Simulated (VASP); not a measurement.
# BiN (P4/mmm) in VASP: single point with PBE

Aim: the single point of BiN with PBE.

All numbers are computed with VASP 6.6.1; they aren't measurements. Logs are shortened: lines on timing, memory, paths and dates and some standing lists are left out, and cuts for length are marked.

**1. The cell of the first run**

Symmetry: P4/mmm, No. 123, tetragonal system. Conventional cell: a = 3.699 Å, b = 3.699 Å, c = 6.790 Å, α = 90.00°, β = 90.00°, γ = 90.00°. Within 3.2 Å of Bi (site symmetry 4mm) lie 4 N at 2.39 Å and 1 Bi at 3.04 Å. Within 3.2 Å of N (site symmetry mmm) lie 4 Bi at 2.39 Å and 4 N at 2.62 Å.

The cell was generated, and may not be a known phase.

**2. Single point, PBE**

INCAR reads:

```
PREC     = Accurate       # precision mode
ENCUT    = 600            # plane-wave cutoff, eV
EDIFF    = 1E-6           # SCF threshold, eV
ISMEAR   = 0              # smearing method
SIGMA    = 0.15           # smearing width, eV
LREAL    = F              # projectors in reciprocal space
LASPH    = T              # aspherical terms in the spheres
NELM     = 120            # most SCF steps
ALGO     = Normal         # electronic algorithm
ISIF     = 2              # what is computed and relaxed
LWAVE    = F              # write WAVECAR
LCHARG   = F              # write CHGCAR
GGA      = PE             # functional
NBANDS   = 28             # bands
GGA_COMPAT= F
```

KPOINTS reads:

```
Automatic mesh
0
Gamma
  4 4 2
```

POSCAR reads:

```
BiN
1.0
    3.6991992773      0.0000000000      0.0000000000
    0.0000000000      3.6991992773      0.0000000000
    0.0000000000      0.0000000000      6.7901139339
Bi N
2 2
Direct
    0.5000000000      0.5000000000      0.2762155463
    0.5000000000      0.5000000000      0.7237844537
    0.5000000000      0.0000000000      0.5000000000
    0.0000000000      0.5000000000      0.5000000000
```

Potentials or basis: VASP PAW PBE potentials, release 64 (Bi_d, N).

Started as:

```sh
cat potpaw_PBE.64/Bi_d/POTCAR potpaw_PBE.64/N/POTCAR > POTCAR
mpirun -np 1 vasp_std > vasp.out
```

OUTCAR:

```text
PREC = Accurate
   ENCUT = 600
   EDIFF = 1E-6
   ISMEAR = 0
   LREAL = F
   LASPH = T
   NELM = 120
   ISIF = 2
   GGA = PE

 ion  position               nearest neighbor table
   1  0.500  0.500  0.276-   3 2.39   4 2.39   3 2.39   4 2.39   2 3.04   2 3.75
   2  0.500  0.500  0.724-   3 2.39   4 2.39   3 2.39   4 2.39   1 3.04   1 3.75
   3  0.500  0.000  0.500-   1 2.39   2 2.39   1 2.39   2 2.39
   4  0.000  0.500  0.500-   1 2.39   2 2.39   1 2.39   2 2.39

  LATTYP: Found a simple tetragonal cell.
 ALAT       =     3.6991992773
 C/A-ratio  =     1.8355631651

  Lattice vectors:

 A1 = (   3.6991992773,   0.0000000000,   0.0000000000)
 A2 = (   0.0000000000,   3.6991992773,   0.0000000000)
 A3 = (   0.0000000000,   0.0000000000,   6.7901139339)

Analysis of symmetry for initial positions (statically):
=====================================================================
 Subroutine PRICEL returns:
 Original cell was already a primitive cell.

 Routine SETGRP: Setting up the symmetry group for a
 simple tetragonal supercell.

 Subroutine GETGRP returns: Found 16 space group operations
 (whereof 16 operations were pure point group operations)
 out of a pool of 16 trial point group operations.

The static configuration has the point symmetry D_4h.

Analysis of symmetry for dynamics (positions and initial velocities):
=====================================================================
 Subroutine PRICEL returns:
 Original cell was already a primitive cell.

 Routine SETGRP: Setting up the symmetry group for a
 simple tetragonal supercell.

 Subroutine GETGRP returns: Found 16 space group operations
 (whereof 16 operations were pure point group operations)
 out of a pool of 16 trial point group operations.

The dynamic configuration has the point symmetry D_4h.

 Subroutine INISYM returns: Found 16 space group operations
 (whereof 16 operations are pure point group operations),
 and found     1 'primitive' translations

----------------------------------------------------------------------------------------

                                     Primitive cell

  volume of cell :      92.9164

  direct lattice vectors                    reciprocal lattice vectors
     3.699199277  0.000000000  0.000000000     0.270328773  0.000000000  0.000000000
     0.000000000  3.699199277  0.000000000     0.000000000  0.270328773  0.000000000
     0.000000000  0.000000000  6.790113934     0.000000000  0.000000000  0.147272934

  length of vectors
     3.699199277  3.699199277  6.790113934     0.270328773  0.270328773  0.147272934

  position of ions in fractional coordinates (direct lattice)
     0.500000000  0.500000000  0.276215546
     0.500000000  0.500000000  0.723784454
     0.500000000  0.000000000  0.500000000
     0.000000000  0.500000000  0.500000000

  ion indices of the primitive-cell ions
   primitive index   ion index
                 1           1
                 2           2
                 3           3
                 4           4

----------------------------------------------------------------------------------------

 KPOINTS: Automatic mesh

Automatic generation of k-mesh.
 Grid dimensions read from file:
 generate k-points for:    4    4    2

 Generating k-lattice:

  Cartesian coordinates                     Fractional coordinates (reciprocal lattice)
     0.067582193  0.000000000  0.000000000     0.250000000  0.000000000  0.000000000
     0.000000000  0.067582193  0.000000000     0.000000000  0.250000000  0.000000000
     0.000000000  0.000000000  0.073636467     0.000000000  0.000000000  0.500000000

  Length of vectors
     0.067582193  0.067582193  0.073636467

  Shift w.r.t. Gamma in fractional coordinates (k-lattice)
     0.000000000  0.000000000  0.000000000

 Subroutine IBZKPT returns following result:
 ===========================================

 Found     12 irreducible k-points:

 Following reciprocal coordinates:
            Coordinates               Weight
  0.000000  0.000000  0.000000      1.000000
  0.250000  0.000000  0.000000      4.000000
  0.500000  0.000000  0.000000      2.000000
  0.250000  0.250000  0.000000      4.000000
  0.500000  0.250000  0.000000      4.000000
  0.500000  0.500000  0.000000      1.000000
  0.000000  0.000000  0.500000      1.000000
  0.250000  0.000000  0.500000      4.000000
  0.500000  0.000000  0.500000      2.000000
  0.250000  0.250000  0.500000      4.000000
  0.500000  0.250000  0.500000      4.000000
  0.500000  0.500000  0.500000      1.000000
   k-points           NKPTS =     12   k-points in BZ     NKDIM =     12   number of bands    NBANDS=     28
   number of dos      NEDOS =    301   number of ions     NIONS =      4
   total plane-waves  NPLWV =  48600
   dimension x,y,z NGX =    30 NGY =   30 NGZ =   54
   dimension x,y,z NGXF=    60 NGYF=   60 NGZF=  108
   ions per type =               2   2
   NGX,Y,Z   is equivalent  to a cutoff of  13.48, 13.48, 13.22 a.u.
   NGXF,Y,Z  is equivalent  to a cutoff of  26.96, 26.96, 26.44 a.u.
 SYSTEM =  unknown system
   PREC   = accura    normal or accurate (medium, high low for compatibility)
   ISTART =      0    job   : 0-new  1-cont  2-samecut
   ICHARG =      2    charge: 1-file 2-atom 10-const
   ISPIN  =      1    spin polarized calculation?
   LNONCOLLINEAR =      F non collinear calculations
   LSORBIT =      F    spin-orbit coupling
   LASPH  =      T    aspherical Exc in radial PAW
   ENCUT  =  600.0 eV  44.10 Ry    6.64 a.u.   7.39  7.39 13.56*2*pi/ulx,y,z
   NELM   =    120;   NELMIN=  2; NELMDL= -5     # of ELM steps
   EDIFF  = 0.1E-05   stopping-criterion for ELM
   LREAL  =      F    real-space projection
   EDIFFG = 0.1E-04   stopping-criterion for IOM
   NSW    =      0    number of steps for IOM
   IBRION =     -1    ionic relax: 0-MD 1-quasi-New 2-CG
   NFREE  =      0    steps in history (QN), initial steepest desc. (CG)
   ISIF   =      2    stress and relaxation
   ISYM   =      2    0-nonsym 1-usesym 2-fastsym
   POTIM  = 0.5000    time-step for ionic-motion
   TEBEG  =    0.0;   TEEND  =   0.0 temperature during run
   PSTRESS=    0.0 pullay stress
   NELECT =      40.0000    total number of electrons
   NUPDOWN=      -1.0000    fix difference up-down
   EMIN   =  10.00;   EMAX   =-10.00  energy-range for DOS
   EFERMI =   0.00;   METHOD = LEGACY
   ISMEAR =     0;   SIGMA  =   0.15  broadening in eV -4-tet -1-fermi 0-gaus
   EFERMI_NEDOS =   21; number of points for ismear=-14 and -15
   IALGO  =     38    algorithm
   IMIX   =      4    mixing-type and parameters
     AMIX     =   0.40;   BMIX     =  1.00
     AMIX_MAG =   1.60;   BMIX_MAG =  1.00
  volume/ion in A,a.u.               =      23.23       156.76
  Fermi-wavevector in a.u.,A,eV,Ry     =   1.236130  2.335946 20.789923  1.528016
  Thomas-Fermi vector in A             =   2.370751
   LORBIT       =      0    0 simple, 1 ext, 2 COOP (PROOUT), +10 PAW based schemes
   GGA     = PE    functional components
   LHFCALC =     F    Hartree Fock is set to
   AEXX    =    0.0000 exact exchange contribution
   IVDW    =     0    specifies the selected vdW correction
   LEPSILON=     F    determine dielectric tensor
   LRPA    =     F    only Hartree local field effects (RPA)
 non-spin polarized calculation
 Gauss-broadening in eV      SIGMA  =   0.15
  energy-cutoff  :      600.00
  volume of cell :       92.92
 maximum number of plane-waves:      3124
 NGX is ok and might be reduce to    30

 number of electron      39.9999997 magnetization

 Free energy of the ion-electron system (eV)
  ---------------------------------------------------
  ext. energy  EPLUGINS =         0.00000000
  ---------------------------------------------------
  free energy    TOTEN  =       -18.86377334 eV

  energy without entropy =      -18.83768858  energy(sigma->0) =      -18.85073096

 E-fermi :   5.7622     XC(G=0):  -9.3617

 val. band max:        5.7486860506   @ k =   0.5000   0.0000   0.5000
 cond. band min:       5.8256486761   @ k =   0.0000   0.0000   0.0000
 fundamental gap:      0.0769626255
 Fermi energy:         5.7622493307

 k-point     1 :       0.0000    0.0000    0.0000
  band No.  band energies     occupation
      1     -17.9494      2.00000
      2     -17.8741      2.00000
      3     -17.8268      2.00000
      4     -17.8085      2.00000
      5     -17.8085      2.00000
      6     -17.7247      2.00000
[... 20 lines left out ...]
     27      11.2187      0.00000
     28      11.6077      0.00000

 k-point     2 :       0.2500    0.0000    0.0000
  band No.  band energies     occupation
      1     -17.9422      2.00000
      2     -17.8609      2.00000
      3     -17.8206      2.00000
      4     -17.8065      2.00000
      5     -17.7945      2.00000
      6     -17.7366      2.00000
[... 20 lines left out ...]
     27      12.2268      0.00000
     28      12.5155      0.00000

 k-point     3 :       0.5000    0.0000    0.0000
  band No.  band energies     occupation
      1     -17.9361      2.00000
      2     -17.8902      2.00000
      3     -17.8046      2.00000
      4     -17.7884      2.00000
      5     -17.7673      2.00000
      6     -17.7484      2.00000
[... 20 lines left out ...]
     27      12.0048      0.00000
     28      13.7460      0.00000

 k-point     4 :       0.2500    0.2500    0.0000
  band No.  band energies     occupation
      1     -17.9317      2.00000
      2     -17.8572      2.00000
      3     -17.8487      2.00000
      4     -17.7789      2.00000
      5     -17.7568      2.00000
      6     -17.7495      2.00000
[... 20 lines left out ...]
     27      12.7290      0.00000
     28      13.3059      0.00000

 k-point     5 :       0.5000    0.2500    0.0000
  band No.  band energies     occupation
      1     -17.9239      2.00000
      2     -17.8872      2.00000
      3     -17.8489      2.00000
      4     -17.7625      2.00000
      5     -17.7472      2.00000
      6     -17.7422      2.00000
[... 20 lines left out ...]
     27      11.5001      0.00000
     28      12.5260      0.00000

 k-point     6 :       0.5000    0.5000    0.0000
  band No.  band energies     occupation
      1     -17.9144      2.00000
      2     -17.8842      2.00000
      3     -17.8842      2.00000
      4     -17.7765      2.00000
      5     -17.7593      2.00000
      6     -17.7064      2.00000
[... 20 lines left out ...]
     27      10.2314      0.00000
     28      10.4448      0.00000

 k-point     7 :       0.0000    0.0000    0.5000
  band No.  band energies     occupation
      1     -17.9157      2.00000
      2     -17.8729      2.00000
      3     -17.8280      2.00000
      4     -17.7996      2.00000
      5     -17.7996      2.00000
      6     -17.7240      2.00000
[... 20 lines left out ...]
     27      12.1690      0.00000
     28      12.8504      0.00000

 k-point     8 :       0.2500    0.0000    0.5000
  band No.  band energies     occupation
      1     -17.9093      2.00000
      2     -17.8537      2.00000
      3     -17.8160      2.00000
      4     -17.7978      2.00000
      5     -17.7960      2.00000
      6     -17.7358      2.00000
[... 20 lines left out ...]
     27      12.7951      0.00000
     28      13.2138      0.00000

 k-point     9 :       0.5000    0.0000    0.5000
  band No.  band energies     occupation
      1     -17.9037      2.00000
      2     -17.8800      2.00000
      3     -17.7959      2.00000
      4     -17.7855      2.00000
      5     -17.7703      2.00000
      6     -17.7476      2.00000
[... 20 lines left out ...]
     27      13.0100      0.00000
     28      14.2619      0.00000

 k-point    10 :       0.2500    0.2500    0.5000
  band No.  band energies     occupation
      1     -17.8975      2.00000
      2     -17.8497      2.00000
      3     -17.8392      2.00000
      4     -17.7761      2.00000
      5     -17.7577      2.00000
      6     -17.7486      2.00000
[... 20 lines left out ...]
     27      12.6115      0.00000
     28      13.5253      0.00000

 k-point    11 :       0.5000    0.2500    0.5000
  band No.  band energies     occupation
      1     -17.8895      2.00000
      2     -17.8771      2.00000
      3     -17.8401      2.00000
      4     -17.7615      2.00000
      5     -17.7482      2.00000
      6     -17.7405      2.00000
[... 20 lines left out ...]
     27      11.2672      0.00000
     28      13.4489      0.00000

 k-point    12 :       0.5000    0.5000    0.5000
  band No.  band energies     occupation
      1     -17.8795      2.00000
      2     -17.8742      2.00000
      3     -17.8742      2.00000
      4     -17.7755      2.00000
      5     -17.7604      2.00000
      6     -17.7170      2.00000
[... 20 lines left out ...]
     27      11.9116      0.00000
     28      12.5042      0.00000

------------------------ aborting loop because EDIFF is reached ----------------------------------------

  FORCE on cell =-STRESS in cart. coord.  units (eV):
  Direction    XX          YY          ZZ          XY          YZ          ZX
  --------------------------------------------------------------------------------------
  -------------------------------------------------------------------------------------
  Total        0.3686149      0.3686149      0.1267855      0.0000000      0.0000000     -0.0000000
  in kB        6.3561042      6.3561042      2.1861883      0.0000000      0.0000000     -0.0000000
  external PRESSURE =       4.9661322 kB  Pullay stress =       0.0000000 kB

 VOLUME and BASIS-vectors are now :
 -----------------------------------------------------------------------------
  energy-cutoff  :      600.00
  volume of cell :       92.92
      direct lattice vectors                 reciprocal lattice vectors
     3.699199277  0.000000000  0.000000000     0.270328773  0.000000000  0.000000000
     0.000000000  3.699199277  0.000000000     0.000000000  0.270328773  0.000000000
     0.000000000  0.000000000  6.790113934     0.000000000  0.000000000  0.147272934

 POSITION                                       TOTAL-FORCE (eV/Angst)
 -----------------------------------------------------------------------------------
      1.84960      1.84960      1.87554        -0.000000      0.000000     -0.048697
      1.84960      1.84960      4.91458         0.000000     -0.000000      0.048697
      1.84960      0.00000      3.39506         0.000000      0.000000      0.000000
      0.00000      1.84960      3.39506         0.000000      0.000000      0.000000
 -----------------------------------------------------------------------------------
    total drift:                                0.000000      0.000000     -0.000000

  FREE ENERGIE OF THE ION-ELECTRON SYSTEM (eV)
  ---------------------------------------------------
  free  energy   TOTEN  =       -18.8637733417 eV

  energy  without entropy=      -18.8376885767  energy(sigma->0) =      -18.85073096
```

Run time: 36 s. Hardware: 1 thread of Intel Xeon 8481C, shared host; peak memory 0.23 GiB.

What came out:

```yaml
Free_energy: -18.8638 eV
Pressure: 0.5 GPa
Largest_force: 0.049 eV/Å
Band_gap_on_the_k_mesh: zero (bands 20 and 21 overlap by 1.42 eV)
```

Forces in eV/Å, atoms in the order of the input:
```
Bi   0.000  0.000 -0.049
Bi   0.000  0.000  0.049
N    0.000  0.000  0.000
N    0.000  0.000  0.000
```

Stress tensor (GPa, compression positive):
```
0.64 0.00 0.00
0.00 0.64 0.00
0.00 0.00 0.22
```

Caveat: the k points lie up to 0.46 Å⁻¹ apart, too coarse for converged energies and pressures of a metal; spin-orbit coupling is left out, which moves the levels of the heavy elements; this functional lacks dispersion, which binds layers or chains, so the pressure and a relaxed spacing across them are unreliable.

The gap in the log of VASP goes by the Fermi energy; the results here count the filled bands.